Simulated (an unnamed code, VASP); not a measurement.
## Two plane-wave programs on KNaHCl

```
K Na H Cl
1.0
     4.36754    0.00000    0.00000
    -2.18377    3.78240    0.00000
     0.00000    0.00000    7.49197
K Na H Cl
1 1 1 1
Direct
  0.66667 0.33333 0.66053
  0.33333 0.66667 0.11217
  0.66667 0.33333 0.01379
  0.33333 0.66667 0.46350
```

Change from the starting cell: species swapped into the AlSiCN type (P3m1, No. 156).

Alike in both runs: functional PBE; k mesh 4 × 4 × 3; occupations gaussian, width 0.15 eV; no spin polarisation.

The unnamed code relaxed the structure, and its values are those at the end. VASP's run is a single point on that final structure, the one shown.

|  | VASP | unnamed code |
| --- | --- | --- |
| version | VASP 6.6.1 | unnamed code |
| potentials or method | VASP PAW PBE potentials, release 64 (K_sv, Na_pv, H, Cl), cutoff 500 eV | scalar-relativistic, plane waves, PAW |
| valence electrons in the cell | 24 | 26 |

|  | VASP | unnamed code | unnamed code less VASP |
| --- | --- | --- | --- |
| gap on the k mesh at the Fermi level (eV) | 3.66 | 3.66 | 0.000 |
| least direct gap on the mesh (eV) | 3.67 | 3.67 | 0.000 |
| pressure (GPa) | 0.2 | 0.2 | +0.01 |
| rms of the force components (eV/Å) | 0.012 | 0.013 | +0.0008 |

VASP's potentials hold 24 valence electrons a cell and the unnamed code's 26, so a difference there can come from the potentials and not from the codes.

Cost of the runs:

|  | unnamed code | VASP |
| --- | --- | --- |
| wall time | 22 s | not given |
| run on | 1 thread | 1 core |
| processor | Arm Neoverse V1 | Intel Xeon 8259CL |
| launch command | `dft run input.yaml --threads 1 --pin off --max-ram 2560MiB --backend cpu --events-out ev --progress --plain --runs-dir out` | `mpirun -np 1 vasp_std > vasp.out` |

Each run was timed once on a host shared with other jobs, which can slow it. The unnamed code's time covers its whole relaxation, of 10 steps. The unnamed code was a development build. These times show the scale of the cost.
